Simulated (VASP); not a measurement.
Set up this calculation in VASP 6.6.1, as the native input.

```
Task                   : single point
Functional             : PBE
Potentials or basis    : VASP PAW PBE potentials, release 64 (Al)
Cutoff                 : 500 eV
k mesh                 : 18 × 18 × 18
Occupations            : gaussian, width 0.1 eV
Spin                   : no spin polarisation
Dipole correction      : no
Further INCAR settings : ALGO = Normal; EDIFF = 1e-06; NBANDS = 8
```

The structure of Al lies in POSCAR:

```
Al
1.0
    0.0000000000      2.0604987954      2.0604987954
    2.0604987954      0.0000000000      2.0604987954
    2.0604987954      2.0604987954      0.0000000000
Al
1
Direct
    0.0000000000      0.0000000000      0.0000000000
```

The input as run:

INCAR

```
PREC = Accurate
ENCUT = 500
EDIFF = 1E-6
ISMEAR = 0
SIGMA = 0.1
LREAL = False
LASPH = True
NELM = 120
ALGO = Normal
ISIF = 2
LWAVE = False
LCHARG = False
GGA = PE
NBANDS = 8
GGA_COMPAT = False
```

KPOINTS

```
Automatic mesh
0
Gamma
  18 18 18
```

Potentials or basis: VASP PAW PBE potentials, release 64 (Al).

The run is started by

```sh
$ cat potpaw_PBE.64/Al/POTCAR > POTCAR
$ mpirun -np 1 vasp_std > vasp.out
```

Results of the run:

```json
{
  "Pressure": "-4.0 GPa",
  "Band gap on the k mesh": "zero (an odd number of electrons rules out a gap without spin polarisation)"
}
```

Caveat: the cell stands under tension.

Wall time 13 s on 1 thread of Intel(R) Xeon(R) Processor (Emerald Rapids), on a shared host, peak memory 0.14 GiB.
